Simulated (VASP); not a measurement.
# TlAuS (P4/nmm) in VASP: single point with PBEsol

Aim: the single point of TlAuS with PBEsol.

Everything below comes from runs of VASP 6.6.1. Logs are shortened: lines on timing, memory, paths and dates and some standing lists are left out, and cuts for length are marked.

## Step 1: The cell of the first run

The structure is tetragonal, space group P4/nmm (No. 129). Conventional cell: a = 4.990 Å, b = 4.990 Å, c = 5.791 Å, α = 90.00°, β = 90.00°, γ = 90.00°. Within 3.8 Å of Tl (site symmetry 4mm) lie 2 Au at 2.86 to 2.93 Å and 4 S at 3.54 Å and 4 Tl at 3.61 Å. Au (site symmetry 4mm) has 4 S at 2.52 Å and 2 Tl at 2.86 to 2.93 Å within 3.3 Å. Within 3.3 Å of S (site symmetry -4m2) lie 4 Au at 2.52 Å.

## Step 2: Single point, PBEsol

INCAR reads:

```
SYSTEM = TlAuS
PREC     = Accurate       ! precision mode
ENCUT    = 520            ! plane-wave cutoff, eV
EDIFF    = 1E-6           ! SCF threshold, eV
ISMEAR   = -1             ! smearing method
SIGMA    = 0.03           ! smearing width, eV
LREAL    = .False.        ! projectors in reciprocal space
LASPH    = .True.         ! aspherical terms in the spheres
NELM     = 100            ! most SCF steps
ALGO     = Normal         ! electronic algorithm
ISIF     = 2              ! what is computed and relaxed
LWAVE    = .False.        ! write WAVECAR
LCHARG   = .False.        ! write CHGCAR
GGA      = PS             ! functional
NBANDS   = 39             ! bands
```

KPOINTS reads:

```
regular mesh
0
Gamma
  6 6 4
  0 0 0
```

POSCAR reads:

```
TlAuS
1.0
    4.9899693455      0.0000000000      0.0000000000
    0.0000000000      4.9899693455      0.0000000000
    0.0000000000      0.0000000000      5.7907424910
Tl Au S
2 2 2
Direct
    0.0000000000      0.5000000000      0.5671550390
    0.5000000000      0.0000000000      0.4328449610
    0.5000000000      0.0000000000      0.9384008168
    0.0000000000      0.5000000000      0.0615991832
    0.5000000000      0.5000000000      0.0000000000
    0.0000000000      0.0000000000      0.0000000000
```

Potentials or basis: VASP PAW PBE potentials, release 64 (Tl_d, Au, S).

Run with:

```
> cat potpaw_PBE.64/Tl_d/POTCAR potpaw_PBE.64/Au/POTCAR potpaw_PBE.64/S/POTCAR > POTCAR
> mpirun -np 1 vasp_std > vasp.out
```

OUTCAR:

```text
SYSTEM = TlAuS
   PREC = Accurate
   ENCUT = 520
   EDIFF = 1E-6
   ISMEAR = -1
   LREAL = .False.
   LASPH = .True.
   NELM = 100
   ISIF = 2
   GGA = PS

 ion  position               nearest neighbor table
   1  0.000  0.500  0.567-   4 2.86   4 2.93   2 3.61   2 3.61   2 3.61   2 3.61
   2  0.500  0.000  0.433-   3 2.86   3 2.93   1 3.61   1 3.61   1 3.61   1 3.61
   3  0.500  0.000  0.938-   5 2.52   6 2.52   5 2.52   6 2.52   2 2.86   2 2.93   4 3.60   4 3.60
                             4 3.60   4 3.60
   4  0.000  0.500  0.062-   5 2.52   6 2.52   6 2.52   5 2.52   1 2.86   1 2.93   3 3.60   3 3.60
                             3 3.60   3 3.60
   5  0.500  0.500  0.000-   3 2.52   4 2.52   3 2.52   4 2.52
   6  0.000  0.000  0.000-   3 2.52   4 2.52   4 2.52   3 2.52

  LATTYP: Found a simple tetragonal cell.
 ALAT       =     4.9899693455
 C/A-ratio  =     1.1604765661

  Lattice vectors:

 A1 = (   4.9899693455,   0.0000000000,   0.0000000000)
 A2 = (   0.0000000000,   4.9899693455,   0.0000000000)
 A3 = (   0.0000000000,   0.0000000000,   5.7907424910)

Analysis of symmetry for initial positions (statically):
=====================================================================
 Subroutine PRICEL returns:
 Original cell was already a primitive cell.

 Routine SETGRP: Setting up the symmetry group for a
 simple tetragonal supercell.

 Subroutine GETGRP returns: Found 16 space group operations
 (whereof  8 operations were pure point group operations)
 out of a pool of 16 trial point group operations.

The static configuration has the point symmetry D_2d.
 The point group associated with its full space group is D_4h.

Analysis of symmetry for dynamics (positions and initial velocities):
=====================================================================
 Subroutine PRICEL returns:
 Original cell was already a primitive cell.

 Routine SETGRP: Setting up the symmetry group for a
 simple tetragonal supercell.

 Subroutine GETGRP returns: Found 16 space group operations
 (whereof  8 operations were pure point group operations)
 out of a pool of 16 trial point group operations.

The dynamic configuration has the point symmetry D_2d.
 The point group associated with its full space group is D_4h.

 Subroutine INISYM returns: Found 16 space group operations
 (whereof  8 operations are pure point group operations),
 and found     1 'primitive' translations

----------------------------------------------------------------------------------------

                                     Primitive cell

  volume of cell :     144.1883

  direct lattice vectors                    reciprocal lattice vectors
     4.989969345  0.000000000  0.000000000     0.200402033  0.000000000  0.000000000
     0.000000000  4.989969345  0.000000000     0.000000000  0.200402033  0.000000000
     0.000000000  0.000000000  5.790742491     0.000000000  0.000000000  0.172689427

  length of vectors
     4.989969345  4.989969345  5.790742491     0.200402033  0.200402033  0.172689427

  position of ions in fractional coordinates (direct lattice)
     0.000000000  0.500000000  0.567155039
     0.500000000  0.000000000  0.432844961
     0.500000000  0.000000000  0.938400817
     0.000000000  0.500000000  0.061599183
     0.500000000  0.500000000  0.000000000
     0.000000000  0.000000000  0.000000000

  ion indices of the primitive-cell ions
   primitive index   ion index
                 1           1
                 2           2
                 3           3
                 4           4
                 5           5
                 6           6

----------------------------------------------------------------------------------------

 KPOINTS: regular mesh

Automatic generation of k-mesh.
 Grid dimensions read from file:
 generate k-points for:    6    6    4

 Generating k-lattice:

  Cartesian coordinates                     Fractional coordinates (reciprocal lattice)
     0.033400339  0.000000000  0.000000000     0.166666667  0.000000000  0.000000000
     0.000000000  0.033400339  0.000000000     0.000000000  0.166666667  0.000000000
     0.000000000  0.000000000  0.043172357     0.000000000  0.000000000  0.250000000

  Length of vectors
     0.033400339  0.033400339  0.043172357

  Shift w.r.t. Gamma in fractional coordinates (k-lattice)
     0.000000000  0.000000000  0.000000000

 Subroutine IBZKPT returns following result:
 ===========================================

 Found     30 irreducible k-points:

 Following reciprocal coordinates:
            Coordinates               Weight
  0.000000  0.000000  0.000000      1.000000
  0.166667  0.000000  0.000000      4.000000
  0.333333  0.000000  0.000000      4.000000
  0.500000  0.000000  0.000000      2.000000
  0.166667  0.166667  0.000000      4.000000
  0.333333  0.166667  0.000000      8.000000
[... 16 lines left out ...]
  0.333333  0.000000  0.500000      4.000000
  0.500000  0.000000  0.500000      2.000000
 [... further k-points ...]
   k-points           NKPTS =     30   k-points in BZ     NKDIM =     30   number of bands    NBANDS=     39
   number of dos      NEDOS =    301   number of ions     NIONS =      6
   total plane-waves  NPLWV =  76800
   dimension x,y,z NGX =    40 NGY =   40 NGZ =   48
   dimension x,y,z NGXF=    80 NGYF=   80 NGZF=   96
   ions per type =               2   2   2
   NGX,Y,Z   is equivalent  to a cutoff of  13.33, 13.33, 13.78 a.u.
   NGXF,Y,Z  is equivalent  to a cutoff of  26.65, 26.65, 27.56 a.u.
 SYSTEM =  TlAuS
   PREC   = accura    normal or accurate (medium, high low for compatibility)
   ISTART =      0    job   : 0-new  1-cont  2-samecut
   ICHARG =      2    charge: 1-file 2-atom 10-const
   ISPIN  =      1    spin polarized calculation?
   LNONCOLLINEAR =      F non collinear calculations
   LSORBIT =      F    spin-orbit coupling
   LASPH  =      T    aspherical Exc in radial PAW
   ENCUT  =  520.0 eV  38.22 Ry    6.18 a.u.   9.28  9.28 10.77*2*pi/ulx,y,z
   NELM   =    100;   NELMIN=  2; NELMDL= -5     # of ELM steps
   EDIFF  = 0.1E-05   stopping-criterion for ELM
   LREAL  =      F    real-space projection
   EDIFFG = 0.1E-04   stopping-criterion for IOM
   NSW    =      0    number of steps for IOM
   IBRION =     -1    ionic relax: 0-MD 1-quasi-New 2-CG
   NFREE  =      0    steps in history (QN), initial steepest desc. (CG)
   ISIF   =      2    stress and relaxation
   ISYM   =      2    0-nonsym 1-usesym 2-fastsym
   POTIM  = 0.5000    time-step for ionic-motion
   TEBEG  =    0.0;   TEEND  =   0.0 temperature during run
   PSTRESS=    0.0 pullay stress
   NELECT =      60.0000    total number of electrons
   NUPDOWN=      -1.0000    fix difference up-down
   EMIN   =  10.00;   EMAX   =-10.00  energy-range for DOS
   EFERMI =   0.00;   METHOD = LEGACY
   ISMEAR =    -1;   SIGMA  =   0.03  broadening in eV -4-tet -1-fermi 0-gaus
   EFERMI_NEDOS =   21; number of points for ismear=-14 and -15
   IALGO  =     38    algorithm
   IMIX   =      4    mixing-type and parameters
     AMIX     =   0.40;   BMIX     =  1.00
     AMIX_MAG =   1.60;   BMIX_MAG =  1.00
  volume/ion in A,a.u.               =      24.03       162.17
  Fermi-wavevector in a.u.,A,eV,Ry     =   1.222218  2.309657 20.324603  1.493816
  Thomas-Fermi vector in A             =   2.357372
   LORBIT       =      0    0 simple, 1 ext, 2 COOP (PROOUT), +10 PAW based schemes
   GGA     = PS    functional components
   LHFCALC =     F    Hartree Fock is set to
   AEXX    =    0.0000 exact exchange contribution
   IVDW    =     0    specifies the selected vdW correction
   LEPSILON=     F    determine dielectric tensor
   LRPA    =     F    only Hartree local field effects (RPA)
 non-spin polarized calculation
  energy-cutoff  :      520.00
  volume of cell :      144.19
 maximum number of plane-waves:      3914
 NGX is ok and might be reduce to    40

 number of electron      60.0000005 magnetization

 Free energy of the ion-electron system (eV)
  ---------------------------------------------------
  ext. energy  EPLUGINS =         0.00000000
  ---------------------------------------------------
  free energy    TOTEN  =       -21.49554837 eV

  energy without entropy =      -21.49390749  energy(sigma->0) =      -21.49472793

 E-fermi :   6.0170     XC(G=0): -10.2915

 val. band max:        5.9185283963   @ k =   0.3333   0.3333   0.0000
 cond. band min:       6.1106281287   @ k =   0.1667   0.0000   0.0000
 fundamental gap:      0.1920997324
 Fermi energy:         6.0170320561

 k-point     1 :       0.0000    0.0000    0.0000
  band No.  band energies     occupation
      1      -8.2159      2.00000
      2      -7.1300      2.00000
      3      -5.9212      2.00000
      4      -5.8695      2.00000
      5      -5.8205      2.00000
      6      -5.7746      2.00000
[... 31 lines left out ...]
     38      11.0985      0.00000
     39      11.0985      0.00000

 k-point     2 :       0.1667    0.0000    0.0000
  band No.  band energies     occupation
      1      -8.0990      2.00000
      2      -7.1268      2.00000
      3      -5.9032      2.00000
      4      -5.8676      2.00000
      5      -5.8313      2.00000
      6      -5.7631      2.00000
[... 31 lines left out ...]
     38      10.7181      0.00000
     39      11.5842      0.00000

 k-point     3 :       0.3333    0.0000    0.0000
  band No.  band energies     occupation
      1      -7.7914      2.00000
      2      -7.1887      2.00000
      3      -5.8626      2.00000
      4      -5.8521      2.00000
      5      -5.8498      2.00000
      6      -5.7295      2.00000
[... 31 lines left out ...]
     38       9.8879      0.00000
     39      12.9472      0.00000

 k-point     4 :       0.5000    0.0000    0.0000
  band No.  band energies     occupation
      1      -7.4279      2.00000
      2      -7.4279      2.00000
      3      -5.8574      2.00000
      4      -5.8574      2.00000
      5      -5.7795      2.00000
      6      -5.7795      2.00000
[... 31 lines left out ...]
     38      10.7126      0.00000
     39      13.4403      0.00000
[... 754 lines left out ...]
     38      12.5350      0.00000
     39      13.1401      0.00000

 k-point    23 :       0.3333    0.0000    0.5000
  band No.  band energies     occupation
      1      -7.7592      2.00000
      2      -7.1831      2.00000
      3      -5.8500      2.00000
      4      -5.7822      2.00000
      5      -5.7571      2.00000
      6      -5.7302      2.00000
[... 31 lines left out ...]
     38      11.8466      0.00000
     39      12.4492      0.00000

 k-point    24 :       0.5000    0.0000    0.5000
  band No.  band energies     occupation
      1      -7.4146      2.00000
      2      -7.4146      2.00000
      3      -5.7755      2.00000
      4      -5.7755      2.00000
      5      -5.7675      2.00000
      6      -5.7675      2.00000
[... 31 lines left out ...]
     38      11.4986      0.00000
     39      12.7637      0.00000

 [... further k-points ...]

------------------------ aborting loop because EDIFF is reached ----------------------------------------

  FORCE on cell =-STRESS in cart. coord.  units (eV):
  Direction    XX          YY          ZZ          XY          YZ          ZX
  --------------------------------------------------------------------------------------
  -------------------------------------------------------------------------------------
  Total       -0.0688128     -0.0688128     -0.0898307      0.0000000      0.0000000      0.0000000
  in kB       -0.7646272     -0.7646272     -0.9981716      0.0000000      0.0000000      0.0000000
  external PRESSURE =      -0.8424753 kB  Pullay stress =       0.0000000 kB

 VOLUME and BASIS-vectors are now :
 -----------------------------------------------------------------------------
  energy-cutoff  :      520.00
  volume of cell :      144.19
      direct lattice vectors                 reciprocal lattice vectors
     4.989969345  0.000000000  0.000000000     0.200402033  0.000000000  0.000000000
     0.000000000  4.989969345  0.000000000     0.000000000  0.200402033  0.000000000
     0.000000000  0.000000000  5.790742491     0.000000000  0.000000000  0.172689427

 POSITION                                       TOTAL-FORCE (eV/Angst)
 -----------------------------------------------------------------------------------
      0.00000      2.49498      3.28425         0.000000      0.000000      0.002792
      2.49498      0.00000      2.50649        -0.000000     -0.000000     -0.002792
      2.49498      0.00000      5.43404         0.000000     -0.000000      0.007900
      0.00000      2.49498      0.35671        -0.000000     -0.000000     -0.007900
      2.49498      2.49498      0.00000         0.000000      0.000000      0.000000
      0.00000      0.00000      0.00000        -0.000000     -0.000000      0.000000
 -----------------------------------------------------------------------------------
    total drift:                               -0.000000      0.000000      0.000000

  FREE ENERGIE OF THE ION-ELECTRON SYSTEM (eV)
  ---------------------------------------------------
  free  energy   TOTEN  =       -21.4955483696 eV

  energy  without entropy=      -21.4939074950  energy(sigma->0) =      -21.49472793
```

Run time: 2 min. Hardware: 1 thread of Intel Xeon (Emerald Rapids), shared host; peak memory 0.36 GiB.

Results:

- Free energy: -21.4955 eV
- Pressure: -0.1 GPa
- Largest force: 0.008 eV/Å
- Band gap on the k mesh: zero (bands 30 and 31 overlap by 1.84 eV)

Forces in eV/Å, atoms in the order of the input:
```
Tl   0.000  0.000  0.003
Tl   0.000  0.000 -0.003
Au   0.000  0.000  0.008
Au   0.000  0.000 -0.008
S    0.000  0.000  0.000
S    0.000  0.000  0.000
```

Levels at points of the mesh, in eV from the Fermi level:
| k point | band 28 | band 29 | band 30 | band 31 | band 32 | band 33 |
| --- | --- | --- | --- | --- | --- | --- |
| (0.00, 0.00, 0.00) | -2.29 | -2.29 | -1.78 | 0.72 | 0.91 | 1.04 |
| (0.50, 0.00, 0.00) | -2.14 | -1.71 | -1.71 | 1.13 | 1.13 | 2.20 |
| (0.50, 0.50, 0.00) | -1.48 | -1.10 | -1.10 | -0.20 | -0.20 | 1.71 |
| (0.00, 0.00, 0.50) | -2.27 | -2.27 | -1.85 | -1.19 | -0.53 | 0.80 |
| (0.50, 0.00, 0.50) | -2.39 | -1.35 | -1.35 | 2.43 | 2.43 | 2.53 |
| (0.50, 0.50, 0.50) | -1.96 | 0.63 | 0.63 | 1.72 | 1.72 | 3.90 |

Caveat: the PAW data sets were made with another functional, which shifts forces and pressure a little; spin-orbit coupling is left out, which moves the levels of the heavy elements.

The gap in the log of VASP goes by the Fermi energy; the results here count the filled bands.